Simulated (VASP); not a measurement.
# Ge (P6_3/mmc) in VASP: single point with LDA

Aim: the single point of Ge with LDA.

Program: VASP 6.6.1. These are calculated values, not measurements. Logs are shortened: lines on timing, memory, paths and dates and some standing lists are left out, and cuts for length are marked.

## (1) The cell of the first run

The structure is hexagonal, space group P6_3/mmc (No. 194). The conventional cell has a = 4.003 Å, b = 4.003 Å, c = 13.157 Å, α = 90.00°, β = 90.00°, γ = 120.00°. Within 3.2 Å of Ge (site symmetry 3m) lie 4 Ge at 2.45 Å. Within 3.2 Å of Ge (site symmetry 3m) lie 4 Ge at 2.45 to 2.47 Å.

This isn't the form of Ge at room conditions, which is diamond.

## (2) Single point, LDA

Contents of INCAR:

```
  PREC = Accurate
  ENCUT = 520
  EDIFF = 1E-7
  ISMEAR = 0
  SIGMA = 0.1
  LREAL = F
  LASPH = T
  NELM = 80
  ALGO = Normal
  ISIF = 2
  LWAVE = F
  LCHARG = F
  GGA = CA
  NBANDS = 66
```

Contents of KPOINTS:

```
regular mesh
0
Gamma
  6 6 2
```

Contents of POSCAR:

```
Ge
1.0
    4.0031158814      0.0000000000      0.0000000000
   -2.0015579407      3.4668000476      0.0000000000
    0.0000000000      0.0000000000     13.1567068600
Ge
8
Direct
    0.0000000000      0.0000000000      0.4068511600
    0.0000000000      0.0000000000      0.5931488400
    0.0000000000      0.0000000000      0.9068511600
    0.0000000000      0.0000000000      0.0931488400
    0.3333333300      0.6666666700      0.3440584300
    0.6666666700      0.3333333300      0.6559415700
    0.6666666700      0.3333333300      0.8440584300
    0.3333333300      0.6666666700      0.1559415700
```

Potentials or basis: VASP PAW LDA potentials, release 64 (Ge_d).

The run is started by

```bash
$ cat potpaw_LDA.64/Ge_d/POTCAR > POTCAR
$ mpirun -np 1 vasp_std > vasp.out
```

OUTCAR:

```text
PREC = Accurate
   ENCUT = 520
   EDIFF = 1E-7
   ISMEAR = 0
   LREAL = F
   LASPH = T
   NELM = 80
   ISIF = 2
   GGA = CA

 ion  position               nearest neighbor table
   1  0.000  0.000  0.407-   2 2.45   5 2.45   5 2.45   5 2.45
   2  0.000  0.000  0.593-   1 2.45   6 2.45   6 2.45   6 2.45
   3  0.000  0.000  0.907-   4 2.45   7 2.45   7 2.45   7 2.45
   4  0.000  0.000  0.093-   3 2.45   8 2.45   8 2.45   8 2.45
   5  0.333  0.667  0.344-   1 2.45   1 2.45   1 2.45   8 2.47
   6  0.667  0.333  0.656-   2 2.45   2 2.45   2 2.45   7 2.47
   7  0.667  0.333  0.844-   3 2.45   3 2.45   3 2.45   6 2.47
   8  0.333  0.667  0.156-   4 2.45   4 2.45   4 2.45   5 2.47

  LATTYP: Found a hexagonal cell.
 ALAT       =     4.0031158814
 C/A-ratio  =     3.2866165382

  Lattice vectors:

 A1 = (   4.0031158814,   0.0000000000,   0.0000000000)
 A2 = (  -2.0015579407,   3.4668000476,   0.0000000000)
 A3 = (   0.0000000000,   0.0000000000,  13.1567068600)

Analysis of symmetry for initial positions (statically):
=====================================================================
 Subroutine PRICEL returns:
 Original cell was already a primitive cell.

 Routine SETGRP: Setting up the symmetry group for a
 hexagonal supercell.

 Subroutine GETGRP returns: Found 24 space group operations
 (whereof 12 operations were pure point group operations)
 out of a pool of 24 trial point group operations.

The static configuration has the point symmetry D_3d.
 The point group associated with its full space group is D_6h.

Analysis of symmetry for dynamics (positions and initial velocities):
=====================================================================
 Subroutine PRICEL returns:
 Original cell was already a primitive cell.

 Routine SETGRP: Setting up the symmetry group for a
 hexagonal supercell.

 Subroutine GETGRP returns: Found 24 space group operations
 (whereof 12 operations were pure point group operations)
 out of a pool of 24 trial point group operations.

The dynamic configuration has the point symmetry D_3d.
 The point group associated with its full space group is D_6h.

 Subroutine INISYM returns: Found 24 space group operations
 (whereof 12 operations are pure point group operations),
 and found     1 'primitive' translations

----------------------------------------------------------------------------------------

                                     Primitive cell

  volume of cell :     182.5888

  direct lattice vectors                    reciprocal lattice vectors
     4.003115881  0.000000000  0.000000000     0.249805409  0.144225220  0.000000000
    -2.001557941  3.466800048  0.000000000     0.000000000  0.288450440  0.000000000
     0.000000000  0.000000000 13.156706860     0.000000000  0.000000000  0.076006862

  length of vectors
     4.003115881  4.003115881 13.156706860     0.288450440  0.288450440  0.076006862

  position of ions in fractional coordinates (direct lattice)
     0.000000000  0.000000000  0.406851160
     0.000000000  0.000000000  0.593148840
     0.000000000  0.000000000  0.906851160
     0.000000000  0.000000000  0.093148840
     0.333333330  0.666666670  0.344058430
     0.666666670  0.333333330  0.655941570
     0.666666670  0.333333330  0.844058430
     0.333333330  0.666666670  0.155941570

  ion indices of the primitive-cell ions
   primitive index   ion index
                 1           1
                 2           2
                 3           3
                 4           4
                 5           5
                 6           6
                 7           7
                 8           8

----------------------------------------------------------------------------------------

 KPOINTS: regular mesh

Automatic generation of k-mesh.
 Grid dimensions read from file:
 generate k-points for:    6    6    2

 Generating k-lattice:

  Cartesian coordinates                     Fractional coordinates (reciprocal lattice)
     0.041634235  0.024037537  0.000000000     0.166666667  0.000000000  0.000000000
     0.000000000  0.048075073  0.000000000     0.000000000  0.166666667  0.000000000
     0.000000000  0.000000000  0.038003431     0.000000000  0.000000000  0.500000000

  Length of vectors
     0.048075073  0.048075073  0.038003431

  Shift w.r.t. Gamma in fractional coordinates (k-lattice)
     0.000000000  0.000000000  0.000000000

 Subroutine IBZKPT returns following result:
 ===========================================

 Found     14 irreducible k-points:

 Following reciprocal coordinates:
            Coordinates               Weight
  0.000000  0.000000  0.000000      1.000000
  0.166667  0.000000  0.000000      6.000000
  0.333333 -0.000000  0.000000      6.000000
  0.500000 -0.000000  0.000000      3.000000
  0.166667  0.166667  0.000000      6.000000
  0.333333  0.166667  0.000000     12.000000
  0.333333  0.333333  0.000000      2.000000
  0.000000  0.000000  0.500000      1.000000
  0.166667  0.000000  0.500000      6.000000
  0.333333 -0.000000  0.500000      6.000000
  0.500000 -0.000000  0.500000      3.000000
  0.166667  0.166667  0.500000      6.000000
  0.333333  0.166667  0.500000     12.000000
  0.333333  0.333333  0.500000      2.000000
   k-points           NKPTS =     14   k-points in BZ     NKDIM =     14   number of bands    NBANDS=     66
   number of dos      NEDOS =    301   number of ions     NIONS =      8
   total plane-waves  NPLWV =  88200
   dimension x,y,z NGX =    30 NGY =   30 NGZ =   98
   dimension x,y,z NGXF=    60 NGYF=   60 NGZF=  196
   ions per type =               8
   NGX,Y,Z   is equivalent  to a cutoff of  12.46, 12.46, 12.38 a.u.
   NGXF,Y,Z  is equivalent  to a cutoff of  24.92, 24.92, 24.77 a.u.
 SYSTEM =  unknown system
   PREC   = accura    normal or accurate (medium, high low for compatibility)
   ISTART =      0    job   : 0-new  1-cont  2-samecut
   ICHARG =      2    charge: 1-file 2-atom 10-const
   ISPIN  =      1    spin polarized calculation?
   LNONCOLLINEAR =      F non collinear calculations
   LSORBIT =      F    spin-orbit coupling
   LASPH  =      T    aspherical Exc in radial PAW
   ENCUT  =  520.0 eV  38.22 Ry    6.18 a.u.   7.44  7.44 24.46*2*pi/ulx,y,z
   NELM   =     80;   NELMIN=  2; NELMDL= -5     # of ELM steps
   EDIFF  = 0.1E-06   stopping-criterion for ELM
   LREAL  =      F    real-space projection
   EDIFFG = 0.1E-05   stopping-criterion for IOM
   NSW    =      0    number of steps for IOM
   IBRION =     -1    ionic relax: 0-MD 1-quasi-New 2-CG
   NFREE  =      0    steps in history (QN), initial steepest desc. (CG)
   ISIF   =      2    stress and relaxation
   ISYM   =      2    0-nonsym 1-usesym 2-fastsym
   POTIM  = 0.5000    time-step for ionic-motion
   TEBEG  =    0.0;   TEEND  =   0.0 temperature during run
   PSTRESS=    0.0 pullay stress
   NELECT =     112.0000    total number of electrons
   NUPDOWN=      -1.0000    fix difference up-down
   EMIN   =  10.00;   EMAX   =-10.00  energy-range for DOS
   EFERMI =   0.00;   METHOD = LEGACY
   ISMEAR =     0;   SIGMA  =   0.10  broadening in eV -4-tet -1-fermi 0-gaus
   EFERMI_NEDOS =   21; number of points for ismear=-14 and -15
   IALGO  =     38    algorithm
   IMIX   =      4    mixing-type and parameters
     AMIX     =   0.40;   BMIX     =  1.00
     AMIX_MAG =   1.60;   BMIX_MAG =  1.00
  volume/ion in A,a.u.               =      22.82       154.02
  Fermi-wavevector in a.u.,A,eV,Ry     =   1.390986  2.628583 26.325128  1.934842
  Thomas-Fermi vector in A             =   2.514869
   LORBIT       =      0    0 simple, 1 ext, 2 COOP (PROOUT), +10 PAW based schemes
   GGA     = CA    functional components
   LHFCALC =     F    Hartree Fock is set to
   AEXX    =    0.0000 exact exchange contribution
   IVDW    =     0    specifies the selected vdW correction
   LEPSILON=     F    determine dielectric tensor
   LRPA    =     F    only Hartree local field effects (RPA)
 non-spin polarized calculation
 Gauss-broadening in eV      SIGMA  =   0.10
  energy-cutoff  :      520.00
  volume of cell :      182.59
 maximum number of plane-waves:      4987
 NGX is ok and might be reduce to    30

 number of electron     112.0000141 magnetization

 Free energy of the ion-electron system (eV)
  ---------------------------------------------------
  ext. energy  EPLUGINS =         0.00000000
  ---------------------------------------------------
  free energy    TOTEN  =       -41.39380612 eV

  energy without entropy =      -41.39112870  energy(sigma->0) =      -41.39246741

 E-fermi :   4.6588     XC(G=0): -10.2468

 val. band max:        4.6479627511   @ k =   0.0000   0.0000   0.0000
 cond. band min:       4.7312621167   @ k =   0.0000   0.0000   0.0000
 fundamental gap:      0.0832993657
 Fermi energy:         4.6587823070

 k-point     1 :       0.0000    0.0000    0.0000
  band No.  band energies     occupation
      1     -20.3109      2.00000
      2     -20.3109      2.00000
      3     -20.3019      2.00000
      4     -20.3019      2.00000
      5     -20.2974      2.00000
      6     -20.2974      2.00000
[... 58 lines left out ...]
     65       7.8755      0.00000
     66       8.4127      0.00000

 k-point     2 :       0.1667    0.0000    0.0000
  band No.  band energies     occupation
      1     -20.3261      2.00000
      2     -20.3160      2.00000
      3     -20.3079      2.00000
      4     -20.3074      2.00000
      5     -20.3063      2.00000
      6     -20.3025      2.00000
[... 58 lines left out ...]
     65       8.6139      0.00000
     66       8.9227      0.00000

 k-point     3 :       0.3333   -0.0000    0.0000
  band No.  band energies     occupation
      1     -20.3350      2.00000
      2     -20.3198      2.00000
      3     -20.3149      2.00000
      4     -20.3127      2.00000
      5     -20.3107      2.00000
      6     -20.3083      2.00000
[... 748 lines left out ...]
     65       9.3627      0.00000
     66       9.3627      0.00000

 k-point    14 :       0.3333    0.3333    0.5000
  band No.  band energies     occupation
      1     -20.3346      2.00000
      2     -20.3346      2.00000
      3     -20.3267      2.00000
      4     -20.3267      2.00000
      5     -20.3253      2.00000
      6     -20.3253      2.00000
[... 58 lines left out ...]
     65      10.1818      0.00000
     66      10.1818      0.00000

------------------------ aborting loop because EDIFF is reached ----------------------------------------

  FORCE on cell =-STRESS in cart. coord.  units (eV):
  Direction    XX          YY          ZZ          XY          YZ          ZX
  --------------------------------------------------------------------------------------
  -------------------------------------------------------------------------------------
  Total       -1.7400789     -1.7400789     -2.3913860      0.0000000     -0.0000000      0.0000000
  in kB      -15.2688165    -15.2688165    -20.9838955      0.0000000     -0.0000000      0.0000000
  external PRESSURE =     -17.1738428 kB  Pullay stress =       0.0000000 kB

 VOLUME and BASIS-vectors are now :
 -----------------------------------------------------------------------------
  energy-cutoff  :      520.00
  volume of cell :      182.59
      direct lattice vectors                 reciprocal lattice vectors
     4.003115881  0.000000000  0.000000000     0.249805409  0.144225220  0.000000000
    -2.001557941  3.466800048  0.000000000     0.000000000  0.288450440  0.000000000
     0.000000000  0.000000000 13.156706860     0.000000000  0.000000000  0.076006862

 POSITION                                       TOTAL-FORCE (eV/Angst)
 -----------------------------------------------------------------------------------
      0.00000      0.00000      5.35282         0.000000      0.000000     -0.016576
      0.00000      0.00000      7.80389         0.000000     -0.000000      0.016576
      0.00000      0.00000     11.93117         0.000000     -0.000000     -0.016576
      0.00000      0.00000      1.22553         0.000000      0.000000      0.016576
     -0.00000      2.31120      4.52668        -0.000000      0.000000      0.013083
      2.00156      1.15560      8.63003        -0.000000      0.000000     -0.013083
      2.00156      1.15560     11.10503         0.000000     -0.000000      0.013083
     -0.00000      2.31120      2.05168        -0.000000      0.000000     -0.013083
 -----------------------------------------------------------------------------------
    total drift:                                0.000000      0.000000      0.000000

  FREE ENERGIE OF THE ION-ELECTRON SYSTEM (eV)
  ---------------------------------------------------
  free  energy   TOTEN  =       -41.3938061250 eV

  energy  without entropy=      -41.3911287026  energy(sigma->0) =      -41.39246741
```

Run time: 9.3 min. Hardware: 1 thread of Intel Xeon 8481C, shared host; peak memory 0.28 GiB.

What came out:

* Free energy: -41.3938 eV
* Pressure: -1.7 GPa
* Largest force: 0.017 eV/Å
* Band gap on the k mesh: 0.08 eV

Forces in eV/Å, atoms in the order of the input:
```
Ge   0.000  0.000 -0.017
Ge   0.000  0.000  0.017
Ge   0.000  0.000 -0.017
Ge   0.000  0.000  0.017
Ge   0.000  0.000  0.013
Ge   0.000  0.000 -0.013
Ge   0.000  0.000  0.013
Ge   0.000  0.000 -0.013
```

Stress tensor (GPa, compression positive):
```
-1.53  0.00  0.00
 0.00 -1.53  0.00
 0.00  0.00 -2.10
```

Levels at points of the mesh, in eV from the valence-band top:
```csv
k point,band 53,band 54,band 55,band 56,band 57,band 58,band 59,band 60
"(0.00, 0.00, 0.00)",-0.79,-0.17,-0.11,0.00,0.08,0.08,0.44,0.75
"(0.50, 0.00, 0.00)",-2.37,-2.36,-1.78,-1.39,0.16,0.32,0.58,1.40
"(0.00, 0.00, 0.50)",-0.26,-0.26,-0.26,-0.26,0.12,0.12,1.08,1.08
"(0.50, 0.00, 0.50)",-2.56,-2.56,-1.73,-1.73,0.62,0.62,1.25,1.25
```

A k mesh can miss the band edges.
